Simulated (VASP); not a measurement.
Set up this calculation in VASP 6.6.1, as the native input.

```
Task                   : single point
Functional             : PBE
Potentials or basis    : VASP PAW PBE potentials, release 64 (Sn_d)
Cutoff                 : 520 eV
k mesh                 : 15 × 15 × 15
Occupations            : fermi-dirac, width 0.03 eV
Spin                   : no spin polarisation
Dipole correction      : no
Further INCAR settings : ALGO = Normal; EDIFF = 1e-06; NBANDS = 13
```

The structure of Sn lies in POSCAR:

```
Sn
1.0
   -1.9406990647      1.9406990647      1.9406990647
    1.9406990647     -1.9406990647      1.9406990647
    1.9406990647      1.9406990647     -1.9406990647
Sn
1
Direct
    0.0000000000      0.0000000000      0.0000000000
```

This isn't the form of Sn at room conditions, which is tetragonal (white tin).

These files were run (other wordings do the same):

INCAR

```
ALGO = Normal
EDIFF = 1E-6
ENCUT = 520
GGA = PE
ISIF = 2
ISMEAR = -1
LASPH = T
LCHARG = F
LREAL = F
LWAVE = F
NBANDS = 13
NELM = 100
PREC = Accurate
SIGMA = 0.03
```

KPOINTS

```
k-points
0
Gamma
  15 15 15
```

Potentials or basis: VASP PAW PBE potentials, release 64 (Sn_d).

Run with:

```sh
$ cat potpaw_PBE.64/Sn_d/POTCAR > POTCAR
$ mpirun -np 1 vasp_std > vasp.out
```

It gave:

```yaml
Pressure: -2.4 GPa
Band_gap_on_the_k_mesh: zero (bands 7 and 8 overlap by 9.54 eV)
```

Caveat: spin-orbit coupling is left out, which moves the levels of the heavy elements.

Run time: 30 s on 1 thread of Intel(R) Xeon(R) Platinum 8259CL CPU @ 2.50GHz (Skylake/Cascade Lake) (shared host), peak memory 0.18 GiB.
